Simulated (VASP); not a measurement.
## MoSeS: single point with PBEsol

The system is MoSeS, a slab with vacuum.

```
Mo Se S
1.0
     3.25123    0.00000    0.00000
    -1.62561    2.81564    0.00000
     0.00000    0.00000   26.46375
Mo Se S
1 1 1
Direct
  0.00000 0.00000 0.50332
  0.33333 0.66667 0.43894
  0.33333 0.66667 0.56106
```

- Program: VASP 6.6.1
- Task: single point
- Functional: PBEsol
- Potentials or basis: VASP PAW PBE potentials, release 64 (Mo_sv, Se, S)
- Cutoff: 400 eV
- k mesh: 12 × 12 × 1
- Occupations: gaussian, width 0.02 eV
- Spin: no spin polarisation
- Dipole correction: yes
- Further INCAR settings: ALGO = Normal; EDIFF = 1e-06; NBANDS = 20; NELMDL = -8

```
Largest force          : 0.355 eV/Å
Band gap on the k mesh : 1.56 eV (least direct gap 1.57 eV)
```

Forces in eV/Å, atoms in the order of the input:
```
Mo   0.000  0.000  0.005
Se   0.000  0.000  0.350
S    0.000  0.000 -0.355
```

Levels at points of the mesh, in eV from the valence-band top:
| k point | band 11 | band 12 | band 13 | band 14 | band 15 | band 16 |
| --- | --- | --- | --- | --- | --- | --- |
| (0.00, 0.00, 0.00) | -1.20 | -1.20 | 0.00 | 2.81 | 2.81 | 3.15 |
| (0.50, 0.00, 0.00) | -1.86 | -0.75 | -0.63 | 2.08 | 2.50 | 3.67 |

It took 86 s on 1 thread of Intel(R) Xeon(R) Platinum 8488C (Sapphire Rapids), with other jobs on the host, peak memory 0.31 GiB.

Caveat: the PAW data sets were made with another functional, which shifts forces and pressure a little.
